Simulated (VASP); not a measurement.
# SnTe (F-43m) in VASP: a series of runs

SnTe is run at these levels: PBEsol; tasks: single point, relaxation of cell and atoms.

Everything below comes from runs of VASP 6.6.1. Logs are shortened: lines on timing, memory, paths and dates and some standing lists are left out, and cuts for length are marked.

### Step 1. The cell of the first run

The structure is cubic, space group F-43m (No. 216). Conventional cell: a = 6.262 Å, b = 6.262 Å, c = 6.262 Å, α = 90.00°, β = 90.00°, γ = 90.00°. Sn (site symmetry -43m) has 4 Te at 2.71 Å within 3.6 Å. Te (site symmetry -43m) has 4 Sn at 2.71 Å within 3.6 Å.

### Step 2. Single point, PBEsol

Input file INCAR:

```
  ALGO = Normal
  EDIFF = 1E-6
  ENCUT = 500
  GGA = PS
  GGA_COMPAT = False
  ISIF = 2
  ISMEAR = -1
  LASPH = True
  LCHARG = True
  LELF = True
  LREAL = False
  LVHAR = True
  LWAVE = False
  NBANDS = 17
  NELM = 120
  PREC = Accurate
  SIGMA = 0.1
```

Input file KPOINTS:

```
k-points
0
Gamma
  6 6 6
```

Input file POSCAR:

```
SnTe
1.0
    0.0000000000      3.1309349374      3.1309349374
    3.1309349374      0.0000000000      3.1309349374
    3.1309349374      3.1309349374      0.0000000000
Sn Te
1 1
Direct
    0.0000000000      0.0000000000      0.0000000000
    0.7500000000      0.7500000000      0.7500000000
```

Potentials or basis: VASP PAW PBE potentials, release 64 (Sn_d, Te).

The run is started by

```bash
> cat potpaw_PBE.64/Sn_d/POTCAR potpaw_PBE.64/Te/POTCAR > POTCAR
> mpirun -np 1 vasp_std > vasp.out
```

OUTCAR:

```text
EDIFF = 1E-6
   ENCUT = 500
   GGA = PS
   ISIF = 2
   ISMEAR = -1
   LASPH = True
   LREAL = False
   NELM = 120
   PREC = Accurate

 ion  position               nearest neighbor table
   1  0.000  0.000  0.000-   2 2.71   2 2.71   2 2.71   2 2.71
   2  0.750  0.750  0.750-   1 2.71   1 2.71   1 2.71   1 2.71

  LATTYP: Found a face centered cubic cell.
 ALAT       =     6.2618698748

  Lattice vectors:

 A1 = (   0.0000000000,   3.1309349374,   3.1309349374)
 A2 = (   3.1309349374,   0.0000000000,   3.1309349374)
 A3 = (   3.1309349374,   3.1309349374,   0.0000000000)

Analysis of symmetry for initial positions (statically):
=====================================================================
 Subroutine PRICEL returns:
 Original cell was already a primitive cell.

 Routine SETGRP: Setting up the symmetry group for a
 face centered cubic supercell.

 Subroutine GETGRP returns: Found 24 space group operations
 (whereof 24 operations were pure point group operations)
 out of a pool of 48 trial point group operations.

The static configuration has the point symmetry T_d .

Analysis of symmetry for dynamics (positions and initial velocities):
=====================================================================
 Subroutine PRICEL returns:
 Original cell was already a primitive cell.

 Routine SETGRP: Setting up the symmetry group for a
 face centered cubic supercell.

 Subroutine GETGRP returns: Found 24 space group operations
 (whereof 24 operations were pure point group operations)
 out of a pool of 48 trial point group operations.

The dynamic configuration has the point symmetry T_d .

 Subroutine INISYM returns: Found 24 space group operations
 (whereof 24 operations are pure point group operations),
 and found     1 'primitive' translations

----------------------------------------------------------------------------------------

                                     Primitive cell

  volume of cell :      61.3836

  direct lattice vectors                    reciprocal lattice vectors
     0.000000000  3.130934937  3.130934937    -0.159696707  0.159696707  0.159696707
     3.130934937  0.000000000  3.130934937     0.159696707 -0.159696707  0.159696707
     3.130934937  3.130934937  0.000000000     0.159696707  0.159696707 -0.159696707

  length of vectors
     4.427810651  4.427810651  4.427810651     0.276602811  0.276602811  0.276602811

  position of ions in fractional coordinates (direct lattice)
     0.000000000  0.000000000  0.000000000
     0.750000000  0.750000000  0.750000000

  ion indices of the primitive-cell ions
   primitive index   ion index
                 1           1
                 2           2

----------------------------------------------------------------------------------------

 KPOINTS: k-points

Automatic generation of k-mesh.
 Grid dimensions read from file:
 generate k-points for:    6    6    6

 Generating k-lattice:

  Cartesian coordinates                     Fractional coordinates (reciprocal lattice)
    -0.026616118  0.026616118  0.026616118     0.166666667  0.000000000  0.000000000
     0.026616118 -0.026616118  0.026616118     0.000000000  0.166666667  0.000000000
     0.026616118  0.026616118 -0.026616118     0.000000000  0.000000000  0.166666667

  Length of vectors
     0.046100468  0.046100468  0.046100468

  Shift w.r.t. Gamma in fractional coordinates (k-lattice)
     0.000000000  0.000000000  0.000000000

 Subroutine IBZKPT returns following result:
 ===========================================

 Found     16 irreducible k-points:

 Following reciprocal coordinates:
            Coordinates               Weight
  0.000000  0.000000  0.000000      1.000000
  0.166667  0.000000  0.000000      8.000000
  0.333333  0.000000  0.000000      8.000000
  0.500000  0.000000  0.000000      4.000000
  0.166667  0.166667  0.000000      6.000000
  0.333333  0.166667  0.000000     24.000000
[... 8 lines left out ...]
 -0.333333  0.333333  0.166667     24.000000
 -0.333333  0.500000  0.166667     12.000000
   k-points           NKPTS =     16   k-points in BZ     NKDIM =     16   number of bands    NBANDS=     17
   number of dos      NEDOS =    301   number of ions     NIONS =      2
   total plane-waves  NPLWV =  32768
   dimension x,y,z NGX =    32 NGY =   32 NGZ =   32
   dimension x,y,z NGXF=    64 NGYF=   64 NGZF=   64
   ions per type =               1   1
   NGX,Y,Z   is equivalent  to a cutoff of  12.01, 12.01, 12.01 a.u.
   NGXF,Y,Z  is equivalent  to a cutoff of  24.03, 24.03, 24.03 a.u.
 SYSTEM =  unknown system
   PREC   = accura    normal or accurate (medium, high low for compatibility)
   ISTART =      0    job   : 0-new  1-cont  2-samecut
   ICHARG =      2    charge: 1-file 2-atom 10-const
   ISPIN  =      1    spin polarized calculation?
   LNONCOLLINEAR =      F non collinear calculations
   LSORBIT =      F    spin-orbit coupling
   LASPH  =      T    aspherical Exc in radial PAW
   ENCUT  =  500.0 eV  36.75 Ry    6.06 a.u.   8.07  8.07  8.07*2*pi/ulx,y,z
   NELM   =    120;   NELMIN=  2; NELMDL= -5     # of ELM steps
   EDIFF  = 0.1E-05   stopping-criterion for ELM
   LREAL  =      F    real-space projection
   EDIFFG = 0.1E-04   stopping-criterion for IOM
   NSW    =      0    number of steps for IOM
   IBRION =     -1    ionic relax: 0-MD 1-quasi-New 2-CG
   NFREE  =      0    steps in history (QN), initial steepest desc. (CG)
   ISIF   =      2    stress and relaxation
   ISYM   =      2    0-nonsym 1-usesym 2-fastsym
   POTIM  = 0.5000    time-step for ionic-motion
   TEBEG  =    0.0;   TEEND  =   0.0 temperature during run
   PSTRESS=    0.0 pullay stress
   NELECT =      20.0000    total number of electrons
   NUPDOWN=      -1.0000    fix difference up-down
   EMIN   =  10.00;   EMAX   =-10.00  energy-range for DOS
   EFERMI =   0.00;   METHOD = LEGACY
   ISMEAR =    -1;   SIGMA  =   0.10  broadening in eV -4-tet -1-fermi 0-gaus
   EFERMI_NEDOS =   21; number of points for ismear=-14 and -15
   IALGO  =     38    algorithm
   IMIX   =      4    mixing-type and parameters
     AMIX     =   0.40;   BMIX     =  1.00
     AMIX_MAG =   1.60;   BMIX_MAG =  1.00
  volume/ion in A,a.u.               =      30.69       207.12
  Fermi-wavevector in a.u.,A,eV,Ry     =   1.126508  2.128791 17.266056  1.269019
  Thomas-Fermi vector in A             =   2.263190
   LORBIT       =      0    0 simple, 1 ext, 2 COOP (PROOUT), +10 PAW based schemes
   GGA     = PS    functional components
   LHFCALC =     F    Hartree Fock is set to
   AEXX    =    0.0000 exact exchange contribution
   IVDW    =     0    specifies the selected vdW correction
   LEPSILON=     F    determine dielectric tensor
   LRPA    =     F    only Hartree local field effects (RPA)
 non-spin polarized calculation
  energy-cutoff  :      500.00
  volume of cell :       61.38
 maximum number of plane-waves:      1588
   NGX = 17   NGY = 17   NGZ = 17

 number of electron      20.0000010 magnetization

 Free energy of the ion-electron system (eV)
  ---------------------------------------------------
  ext. energy  EPLUGINS =         0.00000000
  ---------------------------------------------------
  free energy    TOTEN  =        -6.36479328 eV

  energy without entropy =       -6.31109959  energy(sigma->0) =       -6.33794643

 E-fermi :   7.6095     XC(G=0):  -9.5235

 val. band max:        7.5869314787   @ k =  -0.3333   0.3333   0.1667
 cond. band min:       7.6282898031   @ k =  -0.3333   0.5000   0.1667
 fundamental gap:      0.0413583244
 Fermi energy:         7.6095283760

 k-point     1 :       0.0000    0.0000    0.0000
  band No.  band energies     occupation
      1     -14.6531      2.00000
      2     -14.6531      2.00000
      3     -14.6531      2.00000
      4     -14.5870      2.00000
      5     -14.5870      2.00000
      6      -6.9317      2.00000
[... 9 lines left out ...]
     16      14.0029      0.00000
     17      14.8947      0.00000

 k-point     2 :       0.1667    0.0000    0.0000
  band No.  band energies     occupation
      1     -14.6572      2.00000
      2     -14.6502      2.00000
      3     -14.6502      2.00000
      4     -14.5871      2.00000
      5     -14.5871      2.00000
      6      -6.6914      2.00000
[... 9 lines left out ...]
     16      13.1016      0.00000
     17      14.3258      0.00000

 k-point     3 :       0.3333    0.0000    0.0000
  band No.  band energies     occupation
      1     -14.6653      2.00000
      2     -14.6449      2.00000
      3     -14.6449      2.00000
      4     -14.5869      2.00000
      5     -14.5869      2.00000
      6      -6.0810      2.00000
[... 9 lines left out ...]
     16      13.4567      0.00000
     17      16.1676      0.00000

 k-point     4 :       0.5000    0.0000    0.0000
  band No.  band energies     occupation
      1     -14.6694      2.00000
      2     -14.6425      2.00000
      3     -14.6425      2.00000
      4     -14.5865      2.00000
      5     -14.5865      2.00000
      6      -5.6533      2.00000
[... 9 lines left out ...]
     16      14.9230      0.00000
     17      15.2413      0.00000
[... 183 lines left out ...]
      1     -14.6750      2.00000
      2     -14.6397      2.00000
      3     -14.6366      2.00000
      4     -14.5908      2.00000
      5     -14.5849      2.00000
      6      -5.5804      2.00000
[... 9 lines left out ...]
     16      15.9469      0.00000
     17      16.4721      0.00000

 k-point    15 :      -0.3333    0.3333    0.1667
  band No.  band energies     occupation
      1     -14.6766      2.00000
      2     -14.6393      2.00000
      3     -14.6339      2.00000
      4     -14.5903      2.00000
      5     -14.5857      2.00000
      6      -5.2282      2.00000
[... 9 lines left out ...]
     16      15.6634      0.00000
     17      16.2177      0.00000

 k-point    16 :      -0.3333    0.5000    0.1667
  band No.  band energies     occupation
      1     -14.6813      2.00000
      2     -14.6362      2.00000
      3     -14.6308      2.00000
      4     -14.5927      2.00000
      5     -14.5841      2.00000
      6      -5.0516      2.00000
[... 9 lines left out ...]
     16      16.2567      0.00000
     17      16.2678      0.00000

------------------------ aborting loop because EDIFF is reached ----------------------------------------

  FORCE on cell =-STRESS in cart. coord.  units (eV):
  Direction    XX          YY          ZZ          XY          YZ          ZX
  --------------------------------------------------------------------------------------
  -------------------------------------------------------------------------------------
  Total        7.6577459      7.6577459      7.6577459      0.0000000     -0.0000000      0.0000000
  in kB      199.8754294    199.8754294    199.8754294      0.0000000     -0.0000000      0.0000000
  external PRESSURE =     199.8754294 kB  Pullay stress =       0.0000000 kB

 VOLUME and BASIS-vectors are now :
 -----------------------------------------------------------------------------
  energy-cutoff  :      500.00
  volume of cell :       61.38
      direct lattice vectors                 reciprocal lattice vectors
     0.000000000  3.130934937  3.130934937    -0.159696707  0.159696707  0.159696707
     3.130934937  0.000000000  3.130934937     0.159696707 -0.159696707  0.159696707
     3.130934937  3.130934937  0.000000000     0.159696707  0.159696707 -0.159696707

 POSITION                                       TOTAL-FORCE (eV/Angst)
 -----------------------------------------------------------------------------------
      0.00000      0.00000      0.00000        -0.000000     -0.000000     -0.000000
      4.69640      4.69640      4.69640         0.000000      0.000000      0.000000
 -----------------------------------------------------------------------------------
    total drift:                                0.000000      0.000000      0.000000

  FREE ENERGIE OF THE ION-ELECTRON SYSTEM (eV)
  ---------------------------------------------------
  free  energy   TOTEN  =        -6.3647932759 eV

  energy  without entropy=       -6.3110995919  energy(sigma->0) =       -6.33794643
```

It took 9.4 s on 1 thread of Intel Xeon 8481C, shared host; peak memory 0.18 GiB.

Results:

```yaml
Free_energy: -6.3648 eV
Pressure: 20.0 GPa
Band_gap_on_the_k_mesh: zero (bands 10 and 11 overlap by 1.11 eV)
```

Caveat: the cell stands under pressure; the PAW data sets were made with another functional, which shifts forces and pressure a little; spin-orbit coupling is left out, which moves the levels of the heavy elements.

### Step 3. Relaxation of cell and atoms, PBEsol, target pressure 20 GPa, at which the enthalpy is minimised

This run uses another cell than the first one, of 47.09 Å³/atom.

Input file INCAR:

```
  PREC = Accurate
  ENCUT = 500
  EDIFF = 1E-7
  ISMEAR = -1
  SIGMA = 0.1
  LREAL = False
  LASPH = True
  NELM = 120
  ALGO = Normal
  ISIF = 3
  LWAVE = False
  LCHARG = False
  GGA = PS
  IBRION = 2
  NSW = 80
  EDIFFG = -0.02
  PSTRESS = 200.0
  GGA_COMPAT = False
  NELMIN = 4
```

Input file KPOINTS:

```
regular mesh
0
Gamma
  6 6 6
```

Input file POSCAR:

```
SnTe
1.0
    0.0000000000      3.6111460000      3.6111460000
    3.6111460000      0.0000000000      3.6111460000
    3.6111460000      3.6111460000      0.0000000000
Sn Te
1 1
Direct
    0.0000000000      0.0000000000      0.0000000000
    0.7500000000      0.7500000000      0.7500000000
```

Potentials or basis: VASP PAW PBE potentials, release 64 (Sn_d, Te).

The run is started by

```bash
> cat potpaw_PBE.64/Sn_d/POTCAR potpaw_PBE.64/Te/POTCAR > POTCAR
> mpirun -np 1 vasp_std > vasp.out
```

OUTCAR:

```text
PREC = Accurate
   ENCUT = 500
   EDIFF = 1E-7
   ISMEAR = -1
   LREAL = False
   LASPH = True
   NELM = 120
   ISIF = 3
   GGA = PS
   IBRION = 2
   NSW = 80
   EDIFFG = -0.02
   PSTRESS = 200.0
   NELMIN = 4

 ion  position               nearest neighbor table
   1  0.000  0.000  0.000-   2 3.13   2 3.13   2 3.13   2 3.13
   2  0.750  0.750  0.750-   1 3.13   1 3.13   1 3.13   1 3.13

  LATTYP: Found a face centered cubic cell.
 ALAT       =     7.2222920000

  Lattice vectors:

 A1 = (   0.0000000000,   3.6111460000,   3.6111460000)
 A2 = (   3.6111460000,   0.0000000000,   3.6111460000)
 A3 = (   3.6111460000,   3.6111460000,   0.0000000000)

Analysis of symmetry for initial positions (statically):
=====================================================================
 Subroutine PRICEL returns:
[... 153 lines left out ...]
--------------------------------------- Ionic step        1  -------------------------------------------

 number of electron      19.9999999 magnetization

 Free energy of the ion-electron system (eV)
  ---------------------------------------------------
  ext. energy  EPLUGINS =         0.00000000
  ---------------------------------------------------
  free energy    TOTEN  =        -7.60653184 eV

  energy without entropy =       -7.59362354  energy(sigma->0) =       -7.60007769

 E-fermi :   3.0523     XC(G=0):  -7.6324

 val. band max:        2.8666037287   @ k =  -0.3333   0.5000   0.1667
 cond. band min:       3.0983604702   @ k =   0.5000   0.5000   0.0000
 fundamental gap:      0.2317567415
 Fermi energy:         3.0523365524
[... 700 lines left out ...]
--------------------------------------- Ionic step        5  -------------------------------------------

 number of electron      20.0000002 magnetization

 Free energy of the ion-electron system (eV)
  ---------------------------------------------------
  ext. energy  EPLUGINS =         0.00000000
  ---------------------------------------------------
  free energy    TOTEN  =        -6.36672471 eV

  energy without entropy =       -6.31302094  energy(sigma->0) =       -6.33987283

 E-fermi :   7.6115     XC(G=0):  -9.5243

 val. band max:        7.5889629874   @ k =  -0.3333   0.3333   0.1667
 cond. band min:       7.6302006390   @ k =  -0.3333   0.5000   0.1667
 fundamental gap:      0.0412376517
 Fermi energy:         7.6114833434
[... 303 lines left out ...]
  energy  without entropy=       -6.3130209406  energy(sigma->0) =       -6.33987283

  enthalpy is  TOTEN    =         1.2944404673 eV   P V=        7.6611651809

 reached required accuracy - stopping structural energy minimisation
```

OSZICAR:

```text
N       E                     dE             d eps       ncg     rms          rms(c)
DAV:   1     0.119705029334E+03    0.11971E+03   -0.92410E+03   448   0.139E+03
DAV:   2     0.335484480487E+01   -0.11635E+03   -0.11499E+03   484   0.320E+02
DAV:   3    -0.741766083159E+01   -0.10773E+02   -0.10574E+02   580   0.976E+01
[... 63 lines left out ...]
DAV:   4    -0.636725808317E+01    0.21678E-02   -0.53927E-03   672   0.808E-01    0.348E-01
DAV:   5    -0.636674884586E+01    0.50924E-03   -0.30119E-04   672   0.175E-01    0.960E-02
DAV:   6    -0.636672575476E+01    0.23091E-04   -0.49713E-05   568   0.103E-01    0.117E-02
DAV:   7    -0.636672471831E+01    0.10365E-05   -0.25131E-06   466   0.120E-02    0.396E-03
DAV:   8    -0.636672471361E+01    0.46971E-08   -0.26976E-07   490   0.421E-03
   5 F= 0.12944405E+01 E0= 0.13212924E+01  d E =-.285570E+01
```

CONTCAR:

```text
SnTe
   1.00000000000000
    -0.0000000000000000    3.1307505995024347    3.1307505995024347
     3.1307505995024347    0.0000000000000000    3.1307505995024347
     3.1307505995024347    3.1307505995024347   -0.0000000000000000
  Sn              Te
     1     1
Direct
     0.0000000000000000    0.0000000000000000    0.0000000000000000
     0.7500000000000000    0.7500000000000000    0.7500000000000000

  0.00000000E+00  0.00000000E+00  0.00000000E+00
  0.00000000E+00  0.00000000E+00  0.00000000E+00
```

Run time: 2.5 min. Hardware: 1 thread of Intel Xeon 8481C, shared host; peak memory 0.27 GiB.

Results:

| Quantity | Value |
| --- | --- |
| Free energy | -6.3667 eV |
| Relaxed volume | 30.69 Å³/atom |
| Relaxed cell | a = 4.428 Å, b = 4.428 Å, c = 4.428 Å, α = 60.00°, β = 60.00°, γ = 60.00° |
| Space group after relaxing (to 0.1 Å) | F-43m (No. 216) |
| Energy change on relaxing (the run minimises the enthalpy) | +619.9 meV/atom |
| Ionic steps | 5 |
| Pressure after relaxing | 20.1 GPa |
| Band gap on the k mesh | zero (bands 10 and 11 overlap by 1.11 eV) |

The path:
```csv
step,energy change (eV),largest force (eV/Å),pressure (GPa),volume (Å³)
1,0.0000,0.0000,-1.43,94.18
2,16.2549,0.0000,237.98,31.77
3,0.8139,0.0000,14.81,65.31
4,1.0067,0.0000,17.22,63.38
5,1.2398,0.0000,20.07,61.37
```

Final structure:
```
Sn Te
1.0
     0.00000    3.13075    3.13075
     3.13075    0.00000    3.13075
     3.13075    3.13075    0.00000
Sn Te
1 1
Direct
  0.00000 0.00000 0.00000
  0.75000 0.75000 0.75000
```

Levels at points of the mesh, in eV from the Fermi level:
```
           k point  band 8  band 9  band 10  band 11  band 12  band 13
(0.00, 0.00, 0.00)   -3.08   -3.08    -3.08     0.42     0.42     0.42
(0.50, 0.00, 0.00)   -4.04   -4.04    -2.42     1.42     1.42     4.19
(0.50, 0.50, 0.00)   -5.22   -5.22    -1.26    -1.09     5.64     5.64
```

Caveat: the cell is relaxed towards a set pressure, so the run minimises the enthalpy, not the energy; the volume moved by over 15 % at a fixed basis, so the end points are rough; the PAW data sets were made with another functional, which shifts forces and pressure a little; spin-orbit coupling is left out, which moves the levels of the heavy elements.

The gap in the log of VASP goes by the Fermi energy; the results here count the filled bands.